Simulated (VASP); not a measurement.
# NaHF2 (R-3m) in VASP: further runs

The runs below take NaHF2 through relaxation of cell and atoms, single point, with PBEsol.

All numbers are computed with VASP 6.6.1; they aren't measurements. Logs are shortened: lines on timing, memory, paths and dates and some standing lists are left out, and cuts for length are marked.

## (1) The cell of the first run

The structure is trigonal, space group R-3m (No. 166). The conventional cell has a = 3.478 Å, b = 3.478 Å, c = 13.732 Å, α = 90.00°, β = 90.00°, γ = 120.00°. Na (site symmetry -3m) has 6 F at 2.31 Å and 6 H at 3.04 Å within 3.1 Å. H (site symmetry -3m) has 2 F at 1.14 Å within 1.5 Å. Within 1.5 Å of F (site symmetry 3m) lie 1 H at 1.14 Å.

## (2) Relaxation of cell and atoms, PBEsol, target pressure 2 GPa, at which the enthalpy is minimised

Input file INCAR:

```
ALGO = Normal
EDIFF = 1E-6
EDIFFG = -0.002
ENCUT = 600
GGA = PS
IBRION = 2
ISIF = 3
ISMEAR = 0
LASPH = T
LCHARG = F
LREAL = F
LWAVE = F
NELM = 60
NSW = 100
PREC = Accurate
PSTRESS = 20.0
SIGMA = 0.01
```

Input file KPOINTS:

```
k-points
0
Gamma
  8 8 8
```

Input file POSCAR:

```
NaHF2
1.0
    1.7390891686      1.0040635996      4.5772961246
   -1.7390891686      1.0040635996      4.5772961246
    0.0000000000     -2.0081271993      4.5772961246
Na H F
1 1 2
Direct
    0.0000000000      0.0000000000      0.0000000000
    0.5000000000      0.5000000000      0.5000000000
    0.4168324834      0.4168324834      0.4168324834
    0.5831675166      0.5831675166      0.5831675166
```

Potentials or basis: VASP PAW PBE potentials, release 64 (Na_pv, H, F).

Command:

```
$ cat potpaw_PBE.64/Na_pv/POTCAR potpaw_PBE.64/H/POTCAR potpaw_PBE.64/F/POTCAR > POTCAR
$ mpirun -np 1 vasp_std > vasp.out
```

OUTCAR:

```text
EDIFF = 1E-6
   EDIFFG = -0.002
   ENCUT = 600
   GGA = PS
   IBRION = 2
   ISIF = 3
   ISMEAR = 0
   LASPH = T
   LREAL = F
   NELM = 60
   NSW = 100
   PREC = Accurate
   PSTRESS = 20.0

 ion  position               nearest neighbor table
   1  0.000  0.000  0.000-   4 2.31   3 2.31   4 2.31   4 2.31   3 2.31   3 2.31
   2  0.500  0.500  0.500-   3 1.14   4 1.14
   3  0.417  0.417  0.417-   2 1.14   1 2.31   1 2.31   1 2.31
   4  0.583  0.583  0.583-   2 1.14   1 2.31   1 2.31   1 2.31

  LATTYP: Found a trigonal (rhomboedric) cell.
 ALAT       =     4.9984212168
 COS(alpha) =     0.7578926392

  Lattice vectors:

 A1 = (   1.7390891686,   1.0040635996,   4.5772961246)
 A2 = (  -1.7390891686,   1.0040635996,   4.5772961246)
 A3 = (   0.0000000000,  -2.0081271993,   4.5772961246)

Analysis of symmetry for initial positions (statically):
=====================================================================
 Subroutine PRICEL returns:
 Original cell was already a primitive cell.

 Routine SETGRP: Setting up the symmetry group for a
 trigonal (rhombohedral) supercell.

 Subroutine GETGRP returns: Found 12 space group operations
 (whereof 12 operations were pure point group operations)
 out of a pool of 12 trial point group operations.

The static configuration has the point symmetry D_3d.

Analysis of symmetry for dynamics (positions and initial velocities):
=====================================================================
 Subroutine PRICEL returns:
 Original cell was already a primitive cell.

 Routine SETGRP: Setting up the symmetry group for a
 trigonal (rhombohedral) supercell.

 Subroutine GETGRP returns: Found 12 space group operations
 (whereof 12 operations were pure point group operations)
 out of a pool of 12 trial point group operations.

The dynamic configuration has the point symmetry D_3d.

 Subroutine INISYM returns: Found 12 space group operations
 (whereof 12 operations are pure point group operations),
 and found     1 'primitive' translations

----------------------------------------------------------------------------------------

                                     Primitive cell

  volume of cell :      47.9560

  direct lattice vectors                    reciprocal lattice vectors
     1.739089169  1.004063600  4.577296125     0.287506822  0.165992141  0.072823196
[... 119 lines left out ...]
   LEPSILON=     F    determine dielectric tensor
   LRPA    =     F    only Hartree local field effects (RPA)
 conjugate gradient relaxation of ions
 non-spin polarized calculation
 Gauss-broadening in eV      SIGMA  =   0.01
  energy-cutoff  :      600.00
  volume of cell :       47.96
 maximum number of plane-waves:      1617
   NGX = 19   NGY = 19   NGZ = 19

--------------------------------------- Ionic step        1  -------------------------------------------

 number of electron      22.0000003 magnetization

 Free energy of the ion-electron system (eV)
  ---------------------------------------------------
  ext. energy  EPLUGINS =         0.00000000
  ---------------------------------------------------
  free energy    TOTEN  =       -17.70884913 eV

  energy without entropy =      -17.70884913  energy(sigma->0) =      -17.70884913

------------------------ aborting loop because EDIFF is reached ----------------------------------------

  FORCE on cell =-STRESS in cart. coord.  units (eV):
  Direction    XX          YY          ZZ          XY          YZ          ZX
  --------------------------------------------------------------------------------------
  -------------------------------------------------------------------------------------
  Total       -0.0773897     -0.0773897      0.0735700      0.0000000     -0.0000000     -0.0000000
  in kB       -2.5855353     -2.5855353      2.4579207      0.0000000     -0.0000000     -0.0000000
  external PRESSURE =     -20.9043833 kB  Pullay stress =      20.0000000 kB
[... 103 lines left out ...]
  energy  without entropy=      -17.6953535175  energy(sigma->0) =      -17.69535352

  enthalpy is  TOTEN    =       -17.1281566504 eV   P V=        0.5671968671

[... ionic steps 4 to 16 ...]

--------------------------------------- Ionic step       17  -------------------------------------------

 number of electron      22.0000002 magnetization

------------------------ aborting loop because EDIFF is reached ----------------------------------------
[... 75 lines left out ...]
--------------------------------------- Ionic step       19  -------------------------------------------

 number of electron      22.0000002 magnetization

 Free energy of the ion-electron system (eV)
  ---------------------------------------------------
  ext. energy  EPLUGINS =         0.00000000
  ---------------------------------------------------
  free energy    TOTEN  =       -17.69378756 eV

  energy without entropy =      -17.69378756  energy(sigma->0) =      -17.69378756

 E-fermi :  -3.6030     XC(G=0):  -8.4879

 val. band max:       -3.7034512753   @ k =   0.5000   0.5000   0.5000
 cond. band min:       3.3818424412   @ k =   0.0000   0.0000   0.0000
 fundamental gap:      7.0852937165
 Fermi energy:        -3.6030446963

 k-point     1 :       0.0000    0.0000    0.0000
  band No.  band energies     occupation
      1     -24.1896      2.00000
      2     -23.0997      2.00000
      3     -21.7973      2.00000
      4     -21.7973      2.00000
      5     -21.5594      2.00000
      6      -8.7780      2.00000
      7      -4.1941      2.00000
      8      -4.1941      2.00000
      9      -3.9513      2.00000
     10      -3.9513      2.00000
     11      -3.9116      2.00000
     12       3.3818      0.00000
     13       9.7212      0.00000
     14      10.9417      0.00000
[... 401 lines left out ...]
      2     -22.9969      2.00000
      3     -21.8096      2.00000
      4     -21.7441      2.00000
      5     -21.7066      2.00000
      6      -8.4444      2.00000
      7      -4.9752      2.00000
      8      -4.3470      2.00000
      9      -4.1661      2.00000
     10      -4.0847      2.00000
     11      -3.9442      2.00000
     12       5.2751      0.00000
     13       9.1067      0.00000
     14      11.8423      0.00000
     15      12.5478      0.00000

 [... further k-points ...]

------------------------ aborting loop because EDIFF is reached ----------------------------------------

  FORCE on cell =-STRESS in cart. coord.  units (eV):
  Direction    XX          YY          ZZ          XY          YZ          ZX
  --------------------------------------------------------------------------------------
  -------------------------------------------------------------------------------------
  Total        0.5643729      0.5643729      0.5626631      0.0000000     -0.0000000     -0.0000000
  in kB       20.1055748     20.1055748     20.0446646      0.0000000     -0.0000000     -0.0000000
  external PRESSURE =       0.0852714 kB  Pullay stress =      20.0000000 kB
[... 23 lines left out ...]
  energy  without entropy=      -17.6937875634  energy(sigma->0) =      -17.69378756

  enthalpy is  TOTEN    =       -17.1323782105 eV   P V=        0.5614093530

 reached required accuracy - stopping structural energy minimisation
```

OSZICAR:

```text
N       E                     dE             d eps       ncg     rms          rms(c)
DAV:   1     0.209439981218E+03    0.20944E+03   -0.13496E+04  1995   0.177E+03
DAV:   2    -0.535282298523E+01   -0.21479E+03   -0.20802E+03  2335   0.444E+02
DAV:   3    -0.186504722112E+02   -0.13298E+02   -0.13281E+02  2349   0.112E+02
DAV:   4    -0.188310641843E+02   -0.18059E+00   -0.18056E+00  2440   0.143E+01
[... 126 lines left out ...]
       N       E                     dE             d eps       ncg     rms          rms(c)
DAV:   1    -0.176938017373E+02    0.13990E-03   -0.11142E-03  2293   0.396E-01    0.305E-02
DAV:   2    -0.176937892223E+02    0.12515E-04   -0.60157E-05  2335   0.798E-02    0.971E-03
DAV:   3    -0.176937879354E+02    0.12870E-05   -0.26199E-06  2510   0.260E-02    0.426E-03
DAV:   4    -0.176937875634E+02    0.37193E-06   -0.41978E-07  1311   0.157E-02
  19 F= -.17132378E+02 E0= -.17132378E+02  d E =-.554788E-06
```

Run time: 12 min. Hardware: 1 thread of Intel Xeon 8481C, shared host; peak memory 0.27 GiB.

What came out:

```yaml
Free_energy: -17.6938 eV
Relaxed_volume: 11.24 Å³/atom
Relaxed_cell: a = 4.972 Å, b = 4.972 Å, c = 4.972 Å, α = 39.60°, β = 39.60°, γ = 39.60°
Space_group_after_relaxing_to_0.1_Å: R-3m (No. 166)
Energy_change_on_relaxing_the_run_minimises_the_enthalpy: +3.8 meV/atom
Ionic_steps: 19
Pressure_after_relaxing: 2.0 GPa
Band_gap_on_the_k_mesh: 7.09 eV (least direct gap 7.29 eV)
```

The path:
```
step  energy change (eV)  largest force (eV/Å)  pressure (GPa)  volume (Å³)
   1              0.0000                0.0574           -0.09        47.96
   2              0.0016                0.1166            0.83        46.88
   3              0.0135                0.1944            2.27        45.44
   4              0.0222                0.3877            1.64        44.91
   5              0.0141                0.0503            2.00        45.22
   6              0.0138                0.0455            2.00        45.20
   7              0.0135                0.0281            1.93        45.14
   8              0.0152                0.0130            1.87        44.99
   9              0.0140                0.0051            1.89        45.06
  10              0.0156                0.0444            2.18        44.93
  11              0.0146                0.0126            1.96        45.02
  12              0.0158                0.0077            2.09        44.92
  13              0.0151                0.0037            2.00        44.97
  14              0.0152                0.0023            2.02        44.96
  15              0.0152                0.0023            2.03        44.96
  16              0.0151                0.0028            2.03        44.97
  17              0.0151                0.0032            2.03        44.97
  18              0.0149                0.0127            1.96        44.99
  19              0.0151                0.0015            2.01        44.97
```

Final structure:
```
Na H F
1.0
     1.68436    0.97246    4.57616
    -1.68436    0.97246    4.57616
     0.00000   -1.94493    4.57616
Na H F
1 1 2
Direct
  0.00000 0.00000 0.00000
  0.50000 0.50000 0.50000
  0.41704 0.41704 0.41704
  0.58296 0.58296 0.58296
```

Caveat: the cell is relaxed towards a set pressure, so the run minimises the enthalpy, not the energy; the PAW data sets were made with another functional, which shifts forces and pressure a little. A k mesh can miss the band edges.

## (3) Single point, PBEsol

This run uses another cell than the first one, of 12.96 Å³/atom.

Input file INCAR:

```
SYSTEM = NaHF2
PREC     = Accurate       ! precision mode
ENCUT    = 520            ! plane-wave cutoff, eV
EDIFF    = 1E-6           ! SCF threshold, eV
ISMEAR   = 0              ! smearing method
SIGMA    = 0.01           ! smearing width, eV
LREAL    = .False.        ! projectors in reciprocal space
LASPH    = .True.         ! aspherical terms in the spheres
NELM     = 100            ! most SCF steps
ALGO     = Normal         ! electronic algorithm
ISIF     = 2              ! what is computed and relaxed
LWAVE    = .False.        ! write WAVECAR
LCHARG   = .False.        ! write CHGCAR
GGA      = PS             ! functional
NBANDS   = 19             ! bands
```

Input file KPOINTS:

```
Automatic mesh
0
Gamma
  8 8 8
  0 0 0
```

Input file POSCAR:

```
NaHF2
1.0
    1.8028076845      1.0408515019      4.6057887556
   -1.8028076845      1.0408515019      4.6057887556
    0.0000000000     -2.0817030039      4.6057887556
Na H F
1 1 2
Direct
    0.0000000000      0.0000000000      0.0000000000
    0.5000000000      0.5000000000      0.5000000000
    0.4169599171      0.4169599171      0.4169599171
    0.5830400829      0.5830400829      0.5830400829
```

Potentials or basis: VASP PAW PBE potentials, release 64 (Na_pv, H, F).

Command:

```
$ cat potpaw_PBE.64/Na_pv/POTCAR potpaw_PBE.64/H/POTCAR potpaw_PBE.64/F/POTCAR > POTCAR
$ mpirun -np 1 vasp_std > vasp.out
```

Run time: 79 s. Hardware: 1 thread of Intel Xeon Platinum 8488C (Sapphire Rapids), shared host; peak memory 0.25 GiB.

The run converged. Its results:

- Free energy: -17.6800 eV
- Pressure: -2.0 GPa
- Largest force: 0.067 eV/Å
- Band gap on the k mesh: 6.64 eV (least direct gap 6.79 eV)

Forces in eV/Å, atoms in the order of the input:
```
Na   0.000  0.000  0.000
H    0.000  0.000  0.000
F    0.000  0.000 -0.067
F    0.000  0.000  0.067
```

Stress tensor (GPa, compression positive):
```
-2.23  0.00  0.00
 0.00 -2.23  0.00
 0.00  0.00 -1.68
```

Levels at points of the mesh, in eV from the valence-band top:
| k point | band 9 | band 10 | band 11 | band 12 | band 13 | band 14 |
| --- | --- | --- | --- | --- | --- | --- |
| (0.00, 0.00, 0.00) | -0.22 | -0.22 | -0.15 | 6.64 | 12.92 | 14.13 |
| (0.50, 0.00, 0.00) | -0.42 | -0.31 | -0.30 | 10.64 | 11.27 | 14.67 |
| (0.50, 0.50, 0.00) | -0.69 | -0.48 | -0.08 | 11.50 | 11.59 | 13.20 |
| (0.50, 0.50, 0.50) | -0.71 | 0.00 | 0.00 | 8.44 | 9.39 | 15.95 |

Caveat: the PAW data sets were made with another functional, which shifts forces and pressure a little.
